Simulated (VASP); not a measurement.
Here is a VASP 6.6.1 calculation.

Contents of INCAR:

```
SYSTEM = GaSb
  PREC = Accurate
  ENCUT = 500
  EDIFF = 1E-8
  ISMEAR = -1
  SIGMA = 0.05
  LREAL = .FALSE.
  LASPH = .TRUE.
  NELM = 120
  ALGO = Normal
  ISIF = 3
  LWAVE = .FALSE.
  LCHARG = .FALSE.
  GGA = PE
  NBANDS = 21
  IBRION = 6
  NFREE = 2
  POTIM = 0.015
  NSW = 1
  GGA_COMPAT = .FALSE.
```

File KPOINTS:

```
regular mesh
0
G
  6 6 6
  0 0 0
```

File POSCAR:

```
GaSb
1.0
    0.0000000000      3.0590000000      3.0590000000
    3.0590000000      0.0000000000      3.0590000000
    3.0590000000      3.0590000000      0.0000000000
Sb Ga
1 1
Direct
    0.7500000000      0.7500000000      0.7500000000
    0.0000000000      0.0000000000      0.0000000000
```

Potentials or basis: VASP PAW PBE potentials, release 64 (Sb_d_GW, Ga_d).

Run with:

```sh
$ cat potpaw_PBE.64/Sb_d_GW/POTCAR potpaw_PBE.64/Ga_d/POTCAR > POTCAR
$ mpirun -np 1 vasp_std > vasp.out
```

(1) Predict the elastic constants C11, C12, C44.

(2) What does it give for the Voigt bulk modulus?

(3) What does it give for the highest phonon frequency at Γ, LO-TO splitting left out?

Results:

(1) 80, 39, 35 GPa.

(2) 53 GPa.

(3) 217 cm⁻¹.

Note on the elastic constants: the cell is under a pressure of 2.4 GPa, the mean of the first three numbers on the first "in kB" line of OUTCAR. By the convention of its IBRION = 6 tables, VASP leaves the pressure out of the nine constants of the upper-left block (C11, C12, …, C33). The slopes of stress against strain, which give the moduli and decide stability, include it. So 2.4 GPa was added to those nine, and the others, such as C44, are unchanged. That makes C11 80 GPa in place of 78, and the Voigt bulk modulus 53 GPa in place of 50.

Caveat: the cell is under stress, which shifts elastic constants.

Time and hardware: the PBE elastic-constant run behind this (2 atoms in its input) took 5.5 min (wall time) on one MPI rank of AMD EPYC 9R45 (Zen 5). The host was shared with other jobs.
